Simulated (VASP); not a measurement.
# CuO: single point with PBEsol+U

Crystal: CuO.

```
Cu O
1.0
     2.34185   -1.71130    0.00000
     2.34185    1.71130    0.00000
    -0.85003    0.00000    5.05787
Cu O
2 2
Direct
  0.00000 0.50000 0.00000
  0.50000 0.00000 0.50000
  0.58160 0.41840 0.25000
  0.41840 0.58160 0.75000
```

```yaml
Program: VASP 6.6.1
Task: single point
Functional: PBEsol
Potentials_or_basis: VASP PAW PBE potentials, release 64 (Cu, O)
Cutoff: 600 eV
k_mesh: 8 × 8 × 5
Occupations: gaussian, width 0.05 eV
Spin: collinear spin
Starting_moments: "[1.0, 1.0, 0.0, 0.0] μB"
Hubbard_terms: Cu d U = 6.0 eV
Dipole_correction: no
Further_INCAR_settings: ALGO = Normal; EDIFF = 1e-06; NBANDS = 29
```

The pressure is -5.4 GPa. The largest force is 0.118 eV/Å, the band gap on the k mesh is 0.53 eV (least direct gap 0.60 eV) and the net moment is 2.00 μB per cell. The site moments are Cu +0.69; O +0.27 μB and the valence electrons inside the program's atomic spheres are Cu 9.94; O 4.97.

Forces on the atoms (eV/Å):
```
Cu   0.000  0.000  0.000
Cu   0.000  0.000  0.000
O    0.000  0.118  0.000
O    0.000 -0.118  0.000
```

Stress tensor (GPa, compression positive):
```
-6.27  0.00  1.28
 0.00 -3.68  0.00
 1.28  0.00 -6.16
```

Levels at points of the mesh, in eV from the valence-band top:
Spin up:
```
           k point  band 14  band 15  band 16  band 17  band 18  band 19  band 20  band 21  band 22  band 23
(0.00, 0.00, 0.00)    -2.52    -2.50    -2.09    -0.63    -0.14     1.70     6.43     8.30    13.76    15.34
(0.50, 0.00, 0.00)    -3.37    -2.95    -1.99    -1.04    -0.75     5.18     6.70     7.24    11.38    11.47
(0.50, 0.50, 0.00)    -4.13    -3.31    -3.10    -1.76     0.00     3.75     7.24     8.95    10.38    10.92
```
Spin down:
| k point | band 13 | band 14 | band 15 | band 16 | band 17 | band 18 | band 19 | band 20 |
| --- | --- | --- | --- | --- | --- | --- | --- | --- |
| (0.00, 0.00, 0.00) | -2.81 | -2.07 | -1.99 | -1.53 | 1.62 | 2.00 | 2.51 | 6.54 |
| (0.50, 0.00, 0.00) | -3.07 | -2.83 | -2.41 | -1.46 | 1.70 | 1.93 | 5.32 | 6.88 |
| (0.50, 0.50, 0.00) | -3.52 | -2.89 | -2.56 | -1.42 | 0.60 | 2.73 | 3.76 | 7.40 |

Eigenvalues of the final occupation matrices:
```
    site  spin  trace               eigenvalues
site 1 d     1   4.94  0.97 0.98 0.98 0.98 1.03
site 1 d     2   4.24  0.36 0.96 0.97 0.97 0.98
site 2 d     1   4.94  0.97 0.98 0.98 0.98 1.03
site 2 d     2   4.24  0.36 0.96 0.97 0.97 0.98
```

Wall time 5.8 min on 1 thread of Oxide Virtual Turin-like Processor (shared host), peak memory 0.27 GiB.

Caveat: the cell stands under tension; semilocal functionals underestimate gaps, and a narrow one can read as zero; the PAW data sets were made with another functional, which shifts forces and pressure a little. A k mesh can miss the band edges.
